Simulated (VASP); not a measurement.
# ZnS (Cm) in VASP: single point with r2SCAN

Aim: the single point of ZnS with r2SCAN.

All numbers are computed with VASP 6.6.1; they aren't measurements. Logs are shortened: lines on timing, memory, paths and dates and some standing lists are left out, and cuts for length are marked.

### Step 1. The cell of the first run

Symmetry: Cm, No. 8, monoclinic system. Conventional cell: a = 6.601 Å, b = 3.811 Å, c = 12.516 Å, α = 90.00°, β = 95.04°, γ = 90.00°. Zn (site symmetry m) has 4 S at 2.31 to 2.40 Å within 3.1 Å. Within 3.1 Å of Zn (site symmetry m) lie 4 S at 2.31 to 2.40 Å. Within 3.1 Å of Zn (site symmetry m) lie 4 S at 2.31 to 2.64 Å. Zn (site symmetry m) has 4 S at 2.31 to 2.40 Å within 3.1 Å. Within 3.1 Å of S (site symmetry m) lie 4 Zn at 2.31 to 2.40 Å. S (site symmetry m) has 4 Zn at 2.31 to 2.40 Å within 3.1 Å. S (site symmetry m) has 4 Zn at 2.31 to 2.64 Å within 3.1 Å. Within 3.1 Å of S (site symmetry m) lie 4 Zn at 2.31 to 2.40 Å.

### Step 2. Single point, r2SCAN (the part above a cut slid along it)

POSCAR

```
ZnS
1.0
   -3.8109987816      0.0000000000      0.0000000000
   -1.9054993908     -3.3004217586      0.0000000000
   -0.9529402453     -0.5501803072     12.4680000000
Zn S
4 4
Direct
    0.2243532083      0.2243532083      0.6537500000
    0.3077032083      0.3077032083      0.1537500000
    0.5160115417      0.5160115417      0.9037500000
    0.5993615417      0.5993615417      0.4037500000
    0.1922634583      0.1922634583      0.8462500000
    0.2756134583      0.2756134583      0.3462500000
    0.6506217917      0.6506217917      0.0962500000
    0.5672717917      0.5672717917      0.5962500000
```

INCAR.step1

```
PREC     = Accurate       # precision mode
ENCUT    = 520            # plane-wave cutoff, eV
ISMEAR   = 0              # smearing method
SIGMA    = 0.05           # smearing width, eV
LREAL    = F              # projectors in reciprocal space
LASPH    = T              # aspherical terms in the spheres
NELM     = 100            # most SCF steps
NBANDS   = 46             # bands
GGA      = PE             # functional
ALGO     = Normal         # electronic algorithm
EDIFF    = 1E-4           # SCF threshold, eV
LWAVE    = T              # write WAVECAR
LCHARG   = F              # write CHGCAR
```

INCAR.step2

```
PREC     = Accurate       # precision mode
ENCUT    = 520            # plane-wave cutoff, eV
EDIFF    = 1E-7           # SCF threshold, eV
ISMEAR   = 0              # smearing method
SIGMA    = 0.05           # smearing width, eV
LREAL    = F              # projectors in reciprocal space
LASPH    = T              # aspherical terms in the spheres
NELM     = 100            # most SCF steps
ALGO     = Normal         # electronic algorithm
ISIF     = 2              # what is computed and relaxed
LWAVE    = F              # write WAVECAR
LCHARG   = T              # write CHGCAR
METAGGA  = R2SCAN         # meta-GGA
LMIXTAU  = T            
LELF     = T              # ELF
LVHAR    = T            
NBANDS   = 46             # bands
ISTART   = 1
```

KPOINTS

```
Automatic mesh
0
Gamma
  7 7 2
```

Potentials or basis: VASP PAW PBE potentials, release 64 (Zn, S).

Run with:

```console
$ cat potpaw_PBE.64/Zn/POTCAR potpaw_PBE.64/S/POTCAR > POTCAR
$ cp INCAR.step1 INCAR
$ mpirun -np 1 vasp_std > vasp.out
$ cp INCAR.step2 INCAR
$ mpirun -np 1 vasp_std > vasp.out
```

OUTCAR:

```text
PREC = Accurate
   ENCUT = 520
   EDIFF = 1E-7
   ISMEAR = 0
   LREAL = F
   LASPH = T
   NELM = 100
   ISIF = 2
   METAGGA = R2SCAN
   ISTART = 1

 ion  position               nearest neighbor table
   1  0.224  0.224  0.654-   8 2.31   8 2.31   8 2.31   5 2.40
   2  0.308  0.308  0.154-   7 2.31   7 2.31   7 2.31   6 2.40
   3  0.516  0.516  0.904-   5 2.31   5 2.31   5 2.31   7 2.64
   4  0.599  0.599  0.404-   6 2.31   6 2.31   6 2.31   8 2.40
   5  0.192  0.192  0.846-   3 2.31   3 2.31   3 2.31   1 2.40
   6  0.276  0.276  0.346-   4 2.31   4 2.31   4 2.31   2 2.40
   7  0.651  0.651  0.096-   2 2.31   2 2.31   2 2.31   3 2.64
   8  0.567  0.567  0.596-   1 2.31   1 2.31   1 2.31   4 2.40

  LATTYP: Found a base centered monoclinic cell.
 ALAT       =     6.6008435173
 B/A-ratio  =     0.5773502692
 C/A-ratio  =     1.8961912711
 COS(beta)  =    -0.0879130721

  Lattice vectors:

 A1 = (   3.8109987816,   0.0000000000,   0.0000000000)
 A2 = (   1.9054993908,   3.3004217586,   0.0000000000)
 A3 = (  -0.9529402453,  -0.5501803072,  12.4680000000)

Analysis of symmetry for initial positions (statically):
=====================================================================
 Subroutine PRICEL returns:
 Original cell was already a primitive cell.

 Routine SETGRP: Setting up the symmetry group for a
 base centered monoclinic supercell.

 Subroutine GETGRP returns: Found  2 space group operations
 (whereof  2 operations were pure point group operations)
 out of a pool of  4 trial point group operations.

The static configuration has the point symmetry C_1h.

Analysis of symmetry for dynamics (positions and initial velocities):
=====================================================================
 Subroutine PRICEL returns:
 Original cell was already a primitive cell.

 Routine SETGRP: Setting up the symmetry group for a
 base centered monoclinic supercell.

 Subroutine GETGRP returns: Found  2 space group operations
 (whereof  2 operations were pure point group operations)
 out of a pool of  4 trial point group operations.

The dynamic configuration has the point symmetry C_1h.

 Subroutine INISYM returns: Found  2 space group operations
 (whereof  2 operations are pure point group operations),
 and found     1 'primitive' translations

----------------------------------------------------------------------------------------

                                     Primitive cell

  volume of cell :     156.8213

  direct lattice vectors                    reciprocal lattice vectors
    -3.810998782  0.000000000  0.000000000    -0.262398405  0.151495789 -0.013370228
    -1.905499391 -3.300421759  0.000000000     0.000000000 -0.302991579 -0.013370228
    -0.952940245 -0.550180307 12.468000000     0.000000000  0.000000000  0.080205326

  length of vectors
     3.810998782  3.810998782 12.516461860     0.303286432  0.303286432  0.080205326

  position of ions in fractional coordinates (direct lattice)
     0.224353208  0.224353208  0.653750000
     0.307703208  0.307703208  0.153750000
     0.516011542  0.516011542  0.903750000
     0.599361542  0.599361542  0.403750000
     0.192263458  0.192263458  0.846250000
     0.275613458  0.275613458  0.346250000
     0.650621792  0.650621792  0.096250000
     0.567271792  0.567271792  0.596250000

  ion indices of the primitive-cell ions
   primitive index   ion index
                 1           1
                 2           2
                 3           3
                 4           4
                 5           5
                 6           6
                 7           7
                 8           8

----------------------------------------------------------------------------------------

 KPOINTS: Automatic mesh

Automatic generation of k-mesh.
 Grid dimensions read from file:
 generate k-points for:    7    7    2

 Generating k-lattice:

  Cartesian coordinates                     Fractional coordinates (reciprocal lattice)
    -0.037485486  0.021642256 -0.001910033     0.142857143 -0.000000000 -0.000000000
     0.000000000 -0.043284511 -0.001910033     0.000000000  0.142857143  0.000000000
     0.000000000  0.000000000  0.040102663     0.000000000  0.000000000  0.500000000

  Length of vectors
     0.043326633  0.043326633  0.040102663

  Shift w.r.t. Gamma in fractional coordinates (k-lattice)
     0.000000000  0.000000000  0.000000000

 Subroutine IBZKPT returns following result:
 ===========================================

 Found     32 irreducible k-points:

 Following reciprocal coordinates:
            Coordinates               Weight
  0.000000  0.000000  0.000000      1.000000
  0.142857  0.000000  0.000000      4.000000
  0.285714 -0.000000  0.000000      4.000000
  0.428571  0.000000  0.000000      4.000000
  0.142857  0.142857  0.000000      2.000000
  0.285714  0.142857  0.000000      4.000000
[... 16 lines left out ...]
  0.428571  0.142857  0.500000      4.000000
 -0.428571  0.142857  0.500000      4.000000
 [... further k-points ...]
   k-points           NKPTS =     32   k-points in BZ     NKDIM =     32   number of bands    NBANDS=     46
   number of dos      NEDOS =    301   number of ions     NIONS =      8
   total plane-waves  NPLWV =  75264
   dimension x,y,z NGX =    28 NGY =   28 NGZ =   96
   dimension x,y,z NGXF=    56 NGYF=   56 NGZF=  192
   ions per type =               4   4
   NGX,Y,Z   is equivalent  to a cutoff of  12.21, 12.21, 12.75 a.u.
   NGXF,Y,Z  is equivalent  to a cutoff of  24.43, 24.43, 25.50 a.u.
 SYSTEM =  unknown system
   PREC   = accura    normal or accurate (medium, high low for compatibility)
   ISTART =      1    job   : 0-new  1-cont  2-samecut
   ICHARG =      0    charge: 1-file 2-atom 10-const
   ISPIN  =      1    spin polarized calculation?
   LNONCOLLINEAR =      F non collinear calculations
   LSORBIT =      F    spin-orbit coupling
   LASPH  =      T    aspherical Exc in radial PAW
   ENCUT  =  520.0 eV  38.22 Ry    6.18 a.u.   7.09  7.09 23.27*2*pi/ulx,y,z
   NELM   =    100;   NELMIN=  2; NELMDL=  0     # of ELM steps
   EDIFF  = 0.1E-06   stopping-criterion for ELM
   LREAL  =      F    real-space projection
   EDIFFG = 0.1E-05   stopping-criterion for IOM
   NSW    =      0    number of steps for IOM
   IBRION =     -1    ionic relax: 0-MD 1-quasi-New 2-CG
   NFREE  =      0    steps in history (QN), initial steepest desc. (CG)
   ISIF   =      2    stress and relaxation
   ISYM   =      2    0-nonsym 1-usesym 2-fastsym
   POTIM  = 0.5000    time-step for ionic-motion
   TEBEG  =    0.0;   TEEND  =   0.0 temperature during run
   PSTRESS=    0.0 pullay stress
   NELECT =      72.0000    total number of electrons
   NUPDOWN=      -1.0000    fix difference up-down
   EMIN   =  10.00;   EMAX   =-10.00  energy-range for DOS
   EFERMI =   0.00;   METHOD = LEGACY
   ISMEAR =     0;   SIGMA  =   0.05  broadening in eV -4-tet -1-fermi 0-gaus
   EFERMI_NEDOS =   21; number of points for ismear=-14 and -15
   IALGO  =     38    algorithm
   IMIX   =      4    mixing-type and parameters
     AMIX     =   0.40;   BMIX     =  1.00
     AMIX_MAG =   1.60;   BMIX_MAG =  1.00
  volume/ion in A,a.u.               =      19.60       132.29
  Fermi-wavevector in a.u.,A,eV,Ry     =   1.262944  2.386617 21.701656  1.595027
  Thomas-Fermi vector in A             =   2.396326
   LORBIT       =      0    0 simple, 1 ext, 2 COOP (PROOUT), +10 PAW based schemes
   METAGGA = R2SCAN    functional components
   LHFCALC =     F    Hartree Fock is set to
   AEXX    =    0.0000 exact exchange contribution
   IVDW    =     0    specifies the selected vdW correction
   LEPSILON=     F    determine dielectric tensor
   LRPA    =     F    only Hartree local field effects (RPA)
 non-spin polarized calculation
 Gauss-broadening in eV      SIGMA  =   0.05
  energy-cutoff  :      520.00
  volume of cell :      156.82
 maximum number of plane-waves:      4246
   NGX = 15   NGY = 15   NGZ = 47

 number of electron      72.0000034 magnetization

 Free energy of the ion-electron system (eV)
  ---------------------------------------------------
  ext. energy  EPLUGINS =         0.00000000
  ---------------------------------------------------
  free energy    TOTEN  =       -75.04144130 eV

  energy without entropy =      -75.04144130  energy(sigma->0) =      -75.04144130

 E-fermi :   2.2180     XC(G=0): -10.3212

 val. band max:        1.9791331495   @ k =   0.0000   0.0000   0.0000
 cond. band min:       4.4899866756   @ k =   0.0000   0.0000   0.0000
 fundamental gap:      2.5108535261
 Fermi energy:         2.2179511524

 k-point     1 :       0.0000    0.0000    0.0000
  band No.  band energies     occupation
      1     -11.8632      2.00000
      2     -11.4493      2.00000
      3     -11.2869      2.00000
      4     -10.7963      2.00000
      5      -4.8615      2.00000
      6      -4.8498      2.00000
[... 38 lines left out ...]
     45       9.0665      0.00000
     46       9.1875      0.00000

 k-point     2 :       0.1429    0.0000    0.0000
  band No.  band energies     occupation
      1     -11.7245      2.00000
      2     -11.3336      2.00000
      3     -11.1673      2.00000
      4     -10.7109      2.00000
      5      -4.8592      2.00000
      6      -4.8134      2.00000
[... 38 lines left out ...]
     45       9.2430      0.00000
     46       9.3749      0.00000

 k-point     3 :       0.2857   -0.0000    0.0000
  band No.  band energies     occupation
      1     -11.3721      2.00000
      2     -11.0526      2.00000
      3     -10.8798      2.00000
      4     -10.5197      2.00000
      5      -4.8287      2.00000
      6      -4.7306      2.00000
[... 1018 lines left out ...]
     45       9.4675      0.00000
     46       9.8969      0.00000

 k-point    24 :      -0.4286    0.1429    0.5000
  band No.  band energies     occupation
      1     -10.9165      2.00000
      2     -10.7364      2.00000
      3     -10.5691      2.00000
      4     -10.3331      2.00000
      5      -4.7216      2.00000
      6      -4.6554      2.00000
[... 38 lines left out ...]
     45       9.0686      0.00000
     46       9.5819      0.00000

 [... further k-points ...]

------------------------ aborting loop because EDIFF is reached ----------------------------------------

  FORCE on cell =-STRESS in cart. coord.  units (eV):
  Direction    XX          YY          ZZ          XY          YZ          ZX
  --------------------------------------------------------------------------------------
  -------------------------------------------------------------------------------------
  Total       -0.2869048      0.6917023     -1.1367460     -0.8474986      0.7749831      1.3424212
  in kB       -2.9311862      7.0668315    -11.6136560     -8.6585373      7.9176772     13.7149538
  external PRESSURE =      -2.4926702 kB  Pullay stress =       0.0000000 kB

 VOLUME and BASIS-vectors are now :
 -----------------------------------------------------------------------------
  energy-cutoff  :      520.00
  volume of cell :      156.82
      direct lattice vectors                 reciprocal lattice vectors
    -3.810998782  0.000000000  0.000000000    -0.262398405  0.151495789 -0.013370228
    -1.905499391 -3.300421759  0.000000000     0.000000000 -0.302991579 -0.013370228
    -0.952940245 -0.550180307 12.468000000     0.000000000  0.000000000  0.080205326

 POSITION                                       TOTAL-FORCE (eV/Angst)
 -----------------------------------------------------------------------------------
     -1.90550     -1.10014      8.15096        -0.030762     -0.017760      0.219382
     -1.90550     -1.10014      1.91696         0.065614      0.037882      0.362430
     -3.81100     -2.20028     11.26796        -0.378282     -0.218401      0.373745
     -3.81100     -2.20028      5.03396         0.031052      0.017928      0.214479
     -1.90550     -1.10014     10.55104        -0.097740     -0.056430     -0.159222
     -1.90550     -1.10014      4.31704         0.016615      0.009592     -0.198574
     -3.81100     -2.20028      1.20004         0.393412      0.227137     -0.591857
     -3.81100     -2.20028      7.43404         0.000091      0.000053     -0.220384
 -----------------------------------------------------------------------------------
    total drift:                                0.012299      0.007101     -0.015110

  FREE ENERGIE OF THE ION-ELECTRON SYSTEM (eV)
  ---------------------------------------------------
  free  energy   TOTEN  =       -75.0414412998 eV

  energy  without entropy=      -75.0414412998  energy(sigma->0) =      -75.04144130
```

It took 17 min on 1 thread of Intel Xeon 8259CL, shared host; peak memory 0.4 GiB.

Results:

* Free energy: -75.0414 eV
* Pressure: -0.2 GPa
* Largest force: 0.746 eV/Å
* Band gap on the k mesh: 2.51 eV

Forces in eV/Å, atoms in the order of the input:
```
Zn  -0.031 -0.018  0.219
Zn   0.066  0.038  0.362
Zn  -0.378 -0.218  0.374
Zn   0.031  0.018  0.214
S   -0.098 -0.056 -0.159
S    0.017  0.010 -0.199
S    0.393  0.227 -0.592
S    0.000  0.000 -0.220
```

Stress tensor (GPa, compression positive):
```
-0.29 -0.87  1.37
-0.87  0.71  0.79
 1.37  0.79 -1.16
```

Levels at points of the mesh, in eV from the valence-band top:
| k point | band 32 | band 33 | band 34 | band 35 | band 36 | band 37 | band 38 | band 39 | band 40 | band 41 |
| --- | --- | --- | --- | --- | --- | --- | --- | --- | --- | --- |
| (0.00, 0.00, 0.00) | -0.45 | -0.39 | -0.14 | -0.03 | 0.00 | 2.51 | 3.45 | 3.84 | 4.03 | 6.45 |
| (0.00, 0.00, 0.50) | -0.65 | -0.43 | -0.30 | -0.11 | -0.09 | 3.13 | 3.54 | 3.63 | 3.75 | 6.49 |

Caveat: the cell differs from its parent crystal (the part above a cut slid along it); the PAW data sets were made with another functional, which shifts forces and pressure a little.
